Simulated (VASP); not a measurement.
# TaS2 in VASP: single point with PBE+D3(BJ)

Aim: the single point of TaS2 with PBE+D3(BJ).

Program: VASP 6.6.1. These are calculated values, not measurements. Logs are shortened: lines on timing, memory, paths and dates and some standing lists are left out, and cuts for length are marked.

## Step 1: The cell of the first run

The cell holds a wire or tube with vacuum around it, 24 atoms: a = 6.679 Å, b = 23.485 Å, c = 16.309 Å, α = 90.00°, β = 90.00°, γ = 90.00°.

## Step 2: Single point, PBE+D3(BJ)

Contents of INCAR:

```
ALGO     = Normal         # electronic algorithm
EDIFF    = 1E-6           # SCF threshold, eV
ENCUT    = 520            # plane-wave cutoff, eV
GGA      = PE             # functional
ISIF     = 2              # what is computed and relaxed
ISMEAR   = -1             # smearing method
IVDW     = 12             # dispersion correction
LASPH    = True           # aspherical terms in the spheres
LCHARG   = False          # write CHGCAR
LREAL    = Auto         
LWAVE    = False          # write WAVECAR
NBANDS   = 110            # bands
NELM     = 100            # most SCF steps
PREC     = Accurate       # precision mode
SIGMA    = 0.05           # smearing width, eV
```

Contents of KPOINTS:

```
k-points
0
Gamma
  1 1 1
```

Contents of POSCAR:

```
TaS2
1.0
    6.6789100000      0.0000000000      0.0000000000
    0.0000000000     23.4846010000      0.0000000000
    0.0000000000      0.0000000000     16.3086950000
Ta S
8 16
Direct
    0.9383716804      0.7500020971      0.0613169846
    0.8076467567      0.2489418492      0.1943993679
    0.4383649428      0.7500020971      0.0613169846
    0.3163390433      0.2483201652      0.1950002744
    0.2107529522      0.7678308011      0.2472239502
    0.1067240014      0.2473535744      0.3627819393
    0.6735829649      0.7447688807      0.2295340001
    0.5145001205      0.2483031328      0.3690914570
    0.8116144700      0.3159474585      0.0912887267
    0.8116144700      0.1840525202      0.0912887267
    0.8835274019      0.6740246513      0.1436166413
    0.9473551822      0.8148616193      0.1631890228
    0.3116077324      0.3159474585      0.0912887267
    0.3116077324      0.1840525202      0.0912887267
    0.3919052660      0.6810420156      0.1475838502
    0.4679056912      0.8262520619      0.1501101100
    0.0749822950      0.3192985906      0.2689117676
    0.0626449525      0.1805651286      0.2614801491
    0.1576454841      0.6915680620      0.3249616232
    0.2076087266      0.8311063066      0.3442580783
    0.5581449668      0.3187918756      0.2688136604
    0.5536831609      0.1827367644      0.2618051291
    0.5195608265      0.6863987172      0.3257035587
    0.7314666615      0.8006267596      0.3351770329
```

Potentials or basis: VASP PAW PBE potentials, release 64 (Ta_pv, S).

Started as:

```bash
> cat potpaw_PBE.64/Ta_pv/POTCAR potpaw_PBE.64/S/POTCAR > POTCAR
> mpirun -np 1 vasp_gam > vasp.out
```

OUTCAR:

```text
EDIFF = 1E-6
   ENCUT = 520
   GGA = PE
   ISIF = 2
   ISMEAR = -1
   IVDW = 12
   LASPH = True
   LREAL = Auto
   NELM = 100
   PREC = Accurate
 IVDW          = 12

 ion  position               nearest neighbor table
   1  0.938  0.750  0.061-  12 2.25  11 2.26   7 3.27   3 3.34   3 3.34   5 3.56
   2  0.808  0.249  0.194-  10 2.27   9 2.30  22 2.55  18 2.58  21 2.63  17 2.72   4 3.28   6 3.40
                             4 3.40   8 3.46
   3  0.438  0.750  0.061-  15 2.17  16 2.31   7 3.16   1 3.34   1 3.34   5 3.42
   4  0.316  0.248  0.195-  14 2.27  13 2.32  22 2.46  18 2.56  21 2.61  17 2.61   6 3.07   8 3.13
                             2 3.28   2 3.40
   5  0.211  0.768  0.247-  20 2.17  19 2.22  12 2.49  16 2.71  15 2.87  23 3.09   7 3.15   3 3.42
                             1 3.56
   6  0.107  0.247  0.363-  17 2.29  18 2.30   8 2.73   4 3.07   2 3.40
   7  0.674  0.745  0.230-  24 2.20  23 2.32  11 2.59  12 2.69  16 2.69  15 2.75   5 3.15   3 3.16
                             1 3.27
   8  0.515  0.248  0.369-  21 2.35  22 2.35   6 2.73   4 3.13   2 3.46
   9  0.812  0.316  0.091-   2 2.30
  10  0.812  0.184  0.091-   2 2.27
  11  0.884  0.674  0.144-   1 2.26   7 2.59
  12  0.947  0.815  0.163-   1 2.25   5 2.49   7 2.69
  13  0.312  0.316  0.091-   4 2.32
  14  0.312  0.184  0.091-   4 2.27
  15  0.392  0.681  0.148-   3 2.17   7 2.75   5 2.87
  16  0.468  0.826  0.150-   3 2.31   7 2.69   5 2.71
  17  0.075  0.319  0.269-   6 2.29   4 2.61   2 2.72
  18  0.063  0.181  0.261-   6 2.30   4 2.56   2 2.58
  19  0.158  0.692  0.325-   5 2.22  23 2.42
  20  0.208  0.831  0.344-   5 2.17
  21  0.558  0.319  0.269-   8 2.35   4 2.61   2 2.63
  22  0.554  0.183  0.262-   8 2.35   4 2.46   2 2.55
  23  0.520  0.686  0.326-   7 2.32  19 2.42   5 3.09
  24  0.731  0.801  0.335-   7 2.20

  LATTYP: Found a simple orthorhombic cell.
 ALAT       =     6.6789100000
 B/A-ratio  =     2.4418198478
 C/A-ratio  =     3.5162325889

  Lattice vectors:

 A1 = (  -6.6789100000,   0.0000000000,   0.0000000000)
 A2 = (   0.0000000000,   0.0000000000,  16.3086950000)
 A3 = (   0.0000000000,  23.4846010000,   0.0000000000)

Analysis of symmetry for initial positions (statically):
=====================================================================
 Subroutine PRICEL returns:
 Original cell was already a primitive cell.

 Routine SETGRP: Setting up the symmetry group for a
 simple orthorhombic supercell.

 Subroutine GETGRP returns: Found  1 space group operations
[... 140 lines left out ...]
   NSW    =      0    number of steps for IOM
   IBRION =     -1    ionic relax: 0-MD 1-quasi-New 2-CG
   NFREE  =      0    steps in history (QN), initial steepest desc. (CG)
   ISIF   =      2    stress and relaxation
   ISYM   =      2    0-nonsym 1-usesym 2-fastsym
   POTIM  = 0.5000    time-step for ionic-motion
   TEBEG  =    0.0;   TEEND  =   0.0 temperature during run
   PSTRESS=    0.0 pullay stress
   NELECT =     184.0000    total number of electrons
   NUPDOWN=      -1.0000    fix difference up-down
   EMIN   =  10.00;   EMAX   =-10.00  energy-range for DOS
   EFERMI =   0.00;   METHOD = LEGACY
   ISMEAR =    -1;   SIGMA  =   0.05  broadening in eV -4-tet -1-fermi 0-gaus
   EFERMI_NEDOS =   21; number of points for ismear=-14 and -15
   IALGO  =     38    algorithm
   IMIX   =      4    mixing-type and parameters
     AMIX     =   0.40;   BMIX     =  1.00
     AMIX_MAG =   1.60;   BMIX_MAG =  1.00
  volume/ion in A,a.u.               =     106.59       719.27
  Fermi-wavevector in a.u.,A,eV,Ry     =   0.680840  1.286600  6.306878  0.463542
  Thomas-Fermi vector in A             =   1.759447
   LORBIT       =      0    0 simple, 1 ext, 2 COOP (PROOUT), +10 PAW based schemes
   GGA     = PE    functional components
   LHFCALC =     F    Hartree Fock is set to
   AEXX    =    0.0000 exact exchange contribution
   IVDW    =    12    specifies the selected vdW correction
   LEPSILON=     F    determine dielectric tensor
   LRPA    =     F    only Hartree local field effects (RPA)
 non-spin polarized calculation
  energy-cutoff  :      520.00
  volume of cell :     2558.04
 maximum number of plane-waves:     34476
 NGX is ok and might be reduce to    50

 number of electron     184.0000005 magnetization

 Free energy of the ion-electron system (eV)
  ---------------------------------------------------
  ext. energy  EPLUGINS =         0.00000000
  ---------------------------------------------------
  free energy    TOTEN  =      -159.17893054 eV

  energy without entropy =     -159.15723879  energy(sigma->0) =     -159.16808466

 E-fermi :  -2.8828     XC(G=0):  -2.8825

 val. band max:       -3.0877518540   @ k =   0.0000   0.0000   0.0000
 cond. band min:      -2.6265203031   @ k =   0.0000   0.0000   0.0000
 fundamental gap:      0.4612315509
 Fermi energy:        -2.8827637807

 k-point     1 :       0.0000    0.0000    0.0000
  band No.  band energies     occupation
      1     -38.3912      2.00000
      2     -38.3223      2.00000
      3     -38.3120      2.00000
      4     -38.2859      2.00000
      5     -38.0315      2.00000
      6     -38.0016      2.00000
[... 96 lines left out ...]
    103      -1.5706      0.00000
    104      -1.5492      0.00000
 [bands above 104 left out]

------------------------ aborting loop because EDIFF is reached ----------------------------------------

 Edisp (eV)   -4.14850

 E8    (eV) :    -1.9275

  FORCE on cell =-STRESS in cart. coord.  units (eV):
  Direction    XX          YY          ZZ          XY          YZ          ZX
  --------------------------------------------------------------------------------------
  -------------------------------------------------------------------------------------
  Total     -24.13406    -0.96943    -2.22858    -0.05586    -1.45654    -1.02044
  in kB     -15.11586    -0.60718    -1.39583    -0.03499    -0.91227    -0.63913
  external pressure =       -5.71 kB  Pullay stress =        0.00 kB

 VOLUME and BASIS-vectors are now :
 -----------------------------------------------------------------------------
  energy-cutoff  :      520.00
  volume of cell :     2558.04
      direct lattice vectors                 reciprocal lattice vectors
     6.678910000  0.000000000  0.000000000     0.149725030  0.000000000  0.000000000
     0.000000000 23.484601000  0.000000000     0.000000000  0.042581094  0.000000000
     0.000000000  0.000000000 16.308695000     0.000000000  0.000000000  0.061316985

 POSITION                                       TOTAL-FORCE (eV/Angst)
 -----------------------------------------------------------------------------------
      6.26730     17.61350      1.00000        -0.404465     -1.137315      0.895108
      5.39420      5.84630      3.17040         0.356577      0.509384     -0.210190
      2.92780     17.61350      1.00000        -0.020361      1.238418     -0.264057
      2.11280      5.83170      3.18020        -0.404035      0.875549     -0.693750
      1.40760     18.03220      4.03190         0.746745      1.146757     -1.052842
      0.71280      5.80900      5.91650         0.281241      0.240806      0.684937
[... 16 lines left out ...]
      3.47010     16.11980      5.31180        -1.604830     -0.468426      0.225046
      4.88540     18.80240      5.46630        -0.010787      0.217131     -0.143453
 -----------------------------------------------------------------------------------
    total drift:                                0.001057     -0.003358      0.000796

  FREE ENERGIE OF THE ION-ELECTRON SYSTEM (eV)
  ---------------------------------------------------
  free  energy   TOTEN  =      -163.3274326703 eV

  energy  without entropy=     -163.3057409296  energy(sigma->0) =     -163.31658680
```

OSZICAR:

```text
N       E                     dE             d eps       ncg     rms          rms(c)
DAV:   1     0.160525667485E+04    0.16053E+04   -0.81774E+04   276   0.129E+03
DAV:   2     0.808947156076E+02   -0.15244E+04   -0.14760E+04   304   0.258E+02
DAV:   3    -0.168769684709E+03   -0.24966E+03   -0.24694E+03   248   0.966E+01
[... 28 lines left out ...]
DAV:  32    -0.159178915839E+03   -0.10922E-04   -0.30007E-07   160   0.103E-03    0.453E-04
DAV:  33    -0.159178924730E+03   -0.88908E-05   -0.56588E-07   168   0.933E-04    0.371E-04
DAV:  34    -0.159178927533E+03   -0.28028E-05   -0.54456E-08   160   0.569E-04    0.312E-04
DAV:  35    -0.159178929691E+03   -0.21583E-05   -0.90612E-08   152   0.522E-04    0.145E-04
DAV:  36    -0.159178930535E+03   -0.84413E-06    0.16533E-08   160   0.383E-04
   1 F= -.16332743E+03 E0= -.16331659E+03  d E =-.216917E-01
```

stdout:

```text
POSCAR found type information on POSCAR TaS
 POSCAR found :  2 types and      24 ions
 scaLAPACK will be used
 LDA part: xc-table for (Slater+PW92), standard interpolation
 POSCAR, INCAR and KPOINTS ok, starting setup
 FFT: planning ... GRIDC
 FFT: planning ... GRID_SOFT
 FFT: planning ... GRID
 WAVECAR not read
 entering main loop
```

It took 15 min on 1 thread of AMD EPYC 7R32 (Zen 2), shared host; peak memory 1.6 GiB.

What came out:

* Free energy: -163.3274 eV
* Largest force: 2.099 eV/Å
* Dispersion energy per atom: -0.173 eV

Forces in eV/Å, atoms in the order of the input:
```
Ta  -0.404 -1.137  0.895
Ta   0.357  0.509 -0.210
Ta  -0.020  1.238 -0.264
Ta  -0.404  0.876 -0.694
Ta   0.747  1.147 -1.053
Ta   0.281  0.241  0.685
Ta   0.332  1.120 -0.394
Ta  -0.272 -0.030 -1.392
S   -0.032  0.223  0.313
S   -0.078 -0.233  0.145
S    0.675  0.583 -0.585
S    0.071  0.016  0.018
S    0.061  0.028  0.061
S    0.023 -0.257 -0.325
S   -0.021 -0.176  0.219
S   -0.228 -1.360  0.399
S   -0.328 -0.816 -0.178
S    0.128  0.308  0.215
S    0.299 -1.920  0.794
S    0.171  0.743 -0.094
S   -0.043 -1.017  0.371
S    0.302  0.166  0.993
S   -1.605 -0.468  0.225
S   -0.011  0.217 -0.143
```

Levels at points of the mesh, in eV from the Fermi level:
| k point | band 88 | band 89 | band 90 | band 91 | band 92 | band 93 | band 94 | band 95 | band 96 | band 97 |
| --- | --- | --- | --- | --- | --- | --- | --- | --- | --- | --- |
| (0.00, 0.00, 0.00) | -0.46 | -0.45 | -0.41 | -0.33 | -0.21 | 0.26 | 0.27 | 0.27 | 0.30 | 0.38 |

Caveat: the k points lie up to 0.94 Å⁻¹ apart, too coarse for converged energies, forces and pressures; the atoms stand as in a frame of molecular dynamics; spin-orbit coupling is left out, which moves the levels of the heavy elements.
